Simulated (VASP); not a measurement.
# Be (Fm-3m) in VASP: single point with LDA

Aim: the single point of Be with LDA.

All numbers are computed with VASP 6.6.1; they aren't measurements. Logs are shortened: lines on timing, memory, paths and dates and some standing lists are left out, and cuts for length are marked.

**1. The cell of the first run**

It takes space group Fm-3m (No. 225, cubic). Conventional cell: a = 3.107 Å, b = 3.107 Å, c = 3.107 Å, α = 90.00°, β = 90.00°, γ = 90.00°. Within 2.9 Å of Be (site symmetry m-3m) lie 12 Be at 2.20 Å.

This isn't the form of Be at room conditions, which is hcp.

**2. Single point, LDA**

INCAR

```
PREC = Accurate
ENCUT = 600
EDIFF = 1E-6
ISMEAR = 0
SIGMA = 0.05
LREAL = F
LASPH = T
NELM = 120
ALGO = Normal
ISIF = 2
LWAVE = F
LCHARG = T
GGA = CA
LELF = T
LVHAR = T
NBANDS = 7
GGA_COMPAT = F
```

KPOINTS

```
regular mesh
0
Gamma
  26 26 26
```

POSCAR

```
Be
1.0
    0.0000000000      1.5534584755      1.5534584755
    1.5534584755      0.0000000000      1.5534584755
    1.5534584755      1.5534584755      0.0000000000
Be
1
Direct
    0.0000000000      0.0000000000      0.0000000000
```

Potentials or basis: VASP PAW LDA potentials, release 64 (Be).

On the command line:

```sh
> cat potpaw_LDA.64/Be/POTCAR > POTCAR
> mpirun -np 1 vasp_std > vasp.out
```

OUTCAR:

```text
PREC = Accurate
   ENCUT = 600
   EDIFF = 1E-6
   ISMEAR = 0
   LREAL = F
   LASPH = T
   NELM = 120
   ISIF = 2
   GGA = CA

 ion  position               nearest neighbor table
   1  0.000  0.000  0.000-

  LATTYP: Found a face centered cubic cell.
 ALAT       =     3.1069169510

  Lattice vectors:

 A1 = (   0.0000000000,   1.5534584755,   1.5534584755)
 A2 = (   1.5534584755,   0.0000000000,   1.5534584755)
 A3 = (   1.5534584755,   1.5534584755,   0.0000000000)

Analysis of symmetry for initial positions (statically):
=====================================================================
 Subroutine PRICEL returns:
 Original cell was already a primitive cell.

 Routine SETGRP: Setting up the symmetry group for a
 face centered cubic supercell.

 Subroutine GETGRP returns: Found 48 space group operations
 (whereof 48 operations were pure point group operations)
 out of a pool of 48 trial point group operations.

The static configuration has the point symmetry O_h .

Analysis of symmetry for dynamics (positions and initial velocities):
=====================================================================
 Subroutine PRICEL returns:
 Original cell was already a primitive cell.

 Routine SETGRP: Setting up the symmetry group for a
 face centered cubic supercell.

 Subroutine GETGRP returns: Found 48 space group operations
 (whereof 48 operations were pure point group operations)
 out of a pool of 48 trial point group operations.

The dynamic configuration has the point symmetry O_h .

 Subroutine INISYM returns: Found 48 space group operations
 (whereof 48 operations are pure point group operations),
 and found     1 'primitive' translations

----------------------------------------------------------------------------------------

                                     Primitive cell

  volume of cell :       7.4977

  direct lattice vectors                    reciprocal lattice vectors
     0.000000000  1.553458476  1.553458476    -0.321862482  0.321862482  0.321862482
     1.553458476  0.000000000  1.553458476     0.321862482 -0.321862482  0.321862482
     1.553458476  1.553458476  0.000000000     0.321862482  0.321862482 -0.321862482

  length of vectors
     2.196922045  2.196922045  2.196922045     0.557482171  0.557482171  0.557482171

  position of ions in fractional coordinates (direct lattice)
     0.000000000  0.000000000  0.000000000

  ion indices of the primitive-cell ions
   primitive index   ion index
                 1           1

----------------------------------------------------------------------------------------

 KPOINTS: regular mesh

Automatic generation of k-mesh.
 Grid dimensions read from file:
 generate k-points for:   26   26   26

 Generating k-lattice:

  Cartesian coordinates                     Fractional coordinates (reciprocal lattice)
    -0.012379326  0.012379326  0.012379326     0.038461538  0.000000000  0.000000000
     0.012379326 -0.012379326  0.012379326     0.000000000  0.038461538  0.000000000
     0.012379326  0.012379326 -0.012379326     0.000000000  0.000000000  0.038461538

  Length of vectors
     0.021441622  0.021441622  0.021441622

  Shift w.r.t. Gamma in fractional coordinates (k-lattice)
     0.000000000  0.000000000  0.000000000

 Subroutine IBZKPT returns following result:
 ===========================================

 Found    511 irreducible k-points:

 Following reciprocal coordinates:
            Coordinates               Weight
  0.000000  0.000000  0.000000      1.000000
  0.038462  0.000000  0.000000      8.000000
  0.076923  0.000000  0.000000      8.000000
  0.115385  0.000000  0.000000      8.000000
  0.153846  0.000000  0.000000      8.000000
  0.192308  0.000000  0.000000      8.000000
[... 16 lines left out ...]
  0.346154  0.038462  0.000000     24.000000
  0.384615  0.038462  0.000000     24.000000
 [... further k-points ...]
   k-points           NKPTS =    511   k-points in BZ     NKDIM =    511   number of bands    NBANDS=      7
   number of dos      NEDOS =    301   number of ions     NIONS =      1
   total plane-waves  NPLWV =   5832
   dimension x,y,z NGX =    18 NGY =   18 NGZ =   18
   dimension x,y,z NGXF=    36 NGYF=   36 NGZF=   36
   ions per type =               1
   NGX,Y,Z   is equivalent  to a cutoff of  13.62, 13.62, 13.62 a.u.
   NGXF,Y,Z  is equivalent  to a cutoff of  27.24, 27.24, 27.24 a.u.
 SYSTEM =  unknown system
   PREC   = accura    normal or accurate (medium, high low for compatibility)
   ISTART =      0    job   : 0-new  1-cont  2-samecut
   ICHARG =      2    charge: 1-file 2-atom 10-const
   ISPIN  =      1    spin polarized calculation?
   LNONCOLLINEAR =      F non collinear calculations
   LSORBIT =      F    spin-orbit coupling
   LASPH  =      T    aspherical Exc in radial PAW
   ENCUT  =  600.0 eV  44.10 Ry    6.64 a.u.   4.39  4.39  4.39*2*pi/ulx,y,z
   NELM   =    120;   NELMIN=  2; NELMDL= -5     # of ELM steps
   EDIFF  = 0.1E-05   stopping-criterion for ELM
   LREAL  =      F    real-space projection
   EDIFFG = 0.1E-04   stopping-criterion for IOM
   NSW    =      0    number of steps for IOM
   IBRION =     -1    ionic relax: 0-MD 1-quasi-New 2-CG
   NFREE  =      0    steps in history (QN), initial steepest desc. (CG)
   ISIF   =      2    stress and relaxation
   ISYM   =      2    0-nonsym 1-usesym 2-fastsym
   POTIM  = 0.5000    time-step for ionic-motion
   TEBEG  =    0.0;   TEEND  =   0.0 temperature during run
   PSTRESS=    0.0 pullay stress
   NELECT =       2.0000    total number of electrons
   NUPDOWN=      -1.0000    fix difference up-down
   EMIN   =  10.00;   EMAX   =-10.00  energy-range for DOS
   EFERMI =   0.00;   METHOD = LEGACY
   ISMEAR =     0;   SIGMA  =   0.05  broadening in eV -4-tet -1-fermi 0-gaus
   EFERMI_NEDOS =   21; number of points for ismear=-14 and -15
   IALGO  =     38    algorithm
   IMIX   =      4    mixing-type and parameters
     AMIX     =   0.40;   BMIX     =  1.00
     AMIX_MAG =   1.60;   BMIX_MAG =  1.00
  volume/ion in A,a.u.               =       7.50        50.60
  Fermi-wavevector in a.u.,A,eV,Ry     =   1.053841  1.991471 15.110376  1.110581
  Thomas-Fermi vector in A             =   2.188978
   LORBIT       =      0    0 simple, 1 ext, 2 COOP (PROOUT), +10 PAW based schemes
   GGA     = CA    functional components
   LHFCALC =     F    Hartree Fock is set to
   AEXX    =    0.0000 exact exchange contribution
   IVDW    =     0    specifies the selected vdW correction
   LEPSILON=     F    determine dielectric tensor
   LRPA    =     F    only Hartree local field effects (RPA)
 non-spin polarized calculation
 Gauss-broadening in eV      SIGMA  =   0.05
  energy-cutoff  :      600.00
  volume of cell :        7.50
 maximum number of plane-waves:       265
 NGX is ok and might be reduce to    18

 number of electron       2.0000000 magnetization

 Free energy of the ion-electron system (eV)
  ---------------------------------------------------
  ext. energy  EPLUGINS =         0.00000000
  ---------------------------------------------------
  free energy    TOTEN  =        -4.13383772 eV

  energy without entropy =       -4.13371319  energy(sigma->0) =       -4.13377545

 E-fermi :   7.8474     XC(G=0): -10.8014

 val. band max:        7.7649698684   @ k =  -0.3462   0.3462   0.0000
 cond. band min:       7.8649788808   @ k =  -0.3077   0.4231   0.1154
 fundamental gap:      0.1000090124
 Fermi energy:         7.8473555504

 k-point     1 :       0.0000    0.0000    0.0000
  band No.  band energies     occupation
      1      -4.2851      2.00000
      2      27.5886      0.00000
      3      27.5886      0.00000
      4      27.5886      0.00000
      5      37.7950      0.00000
      6      37.7950      0.00000
      7      37.7950      0.00000

 k-point     2 :       0.0385    0.0000    0.0000
  band No.  band energies     occupation
      1      -4.2361      2.00000
      2      27.1913      0.00000
      3      27.5018      0.00000
      4      27.5018      0.00000
      5      37.0265      0.00000
      6      37.9638      0.00000
      7      37.9638      0.00000

 k-point     3 :       0.0769    0.0000    0.0000
  band No.  band energies     occupation
      1      -4.0890      2.00000
      2      26.0608      0.00000
      3      27.2626      0.00000
      4      27.2626      0.00000
      5      36.2185      0.00000
      6      38.4282      0.00000
      7      38.4282      0.00000

 k-point     4 :       0.1154    0.0000    0.0000
  band No.  band energies     occupation
      1      -3.8439      2.00000
      2      24.3915      0.00000
      3      26.9209      0.00000
      4      26.9209      0.00000
      5      35.9150      0.00000
      6      39.0535      0.00000
      7      39.0535      0.00000

 k-point     5 :       0.1538    0.0000    0.0000
  band No.  band energies     occupation
      1      -3.5008      2.00000
      2      22.4252      0.00000
      3      26.5312      0.00000
      4      26.5312      0.00000
      5      36.0226      0.00000
      6      39.5623      0.00000
      7      39.5623      0.00000
[... 161 lines left out ...]
 k-point    22 :       0.3077    0.0385    0.0000
  band No.  band energies     occupation
      1      -1.3794      2.00000
      2      14.9285      0.00000
      3      24.4723      0.00000
      4      25.7687      0.00000
      5      35.3642      0.00000
      6      38.3584      0.00000
      7      38.6844      0.00000

 k-point    23 :       0.3462    0.0385    0.0000
  band No.  band energies     occupation
      1      -0.6103      2.00000
      2      13.0706      0.00000
      3      24.3015      0.00000
      4      25.4387      0.00000
      5      34.7046      0.00000
      6      37.4646      0.00000
      7      39.0907      0.00000

 k-point    24 :       0.3846    0.0385    0.0000
  band No.  band energies     occupation
      1       0.2175      2.00000
      2      11.3659      0.00000
      3      24.2089      0.00000
      4      25.1357      0.00000
      5      34.1547      0.00000
      6      36.6734      0.00000
      7      38.8837      0.00000

 [... further k-points ...]
[... 5 lines left out ...]
  --------------------------------------------------------------------------------------
  -------------------------------------------------------------------------------------
  Total        0.0205830      0.0205830      0.0205830      0.0000000     -0.0000000      0.0000000
  in kB        4.3983579      4.3983579      4.3983579      0.0000000     -0.0000000      0.0000000
  external PRESSURE =       4.3983579 kB  Pullay stress =       0.0000000 kB

 VOLUME and BASIS-vectors are now :
 -----------------------------------------------------------------------------
  energy-cutoff  :      600.00
  volume of cell :        7.50
      direct lattice vectors                 reciprocal lattice vectors
     0.000000000  1.553458476  1.553458476    -0.321862482  0.321862482  0.321862482
     1.553458476  0.000000000  1.553458476     0.321862482 -0.321862482  0.321862482
     1.553458476  1.553458476  0.000000000     0.321862482  0.321862482 -0.321862482

 POSITION                                       TOTAL-FORCE (eV/Angst)
 -----------------------------------------------------------------------------------
      0.00000      0.00000      0.00000         0.000000     -0.000000      0.000000
 -----------------------------------------------------------------------------------
    total drift:                               -0.000000      0.000000     -0.000000

  FREE ENERGIE OF THE ION-ELECTRON SYSTEM (eV)
  ---------------------------------------------------
  free  energy   TOTEN  =        -4.1338377171 eV

  energy  without entropy=       -4.1337131875  energy(sigma->0) =       -4.13377545
```

Run time: 23 s. Hardware: 1 thread of Intel Xeon 8481C, shared host; peak memory 0.13 GiB.

What came out:

```
Free energy            : -4.1338 eV
Pressure               : 0.4 GPa
Band gap on the k mesh : zero (bands 1 and 2 overlap by 0.65 eV)
```

The gap in the log of VASP goes by the Fermi energy; the results here count the filled bands.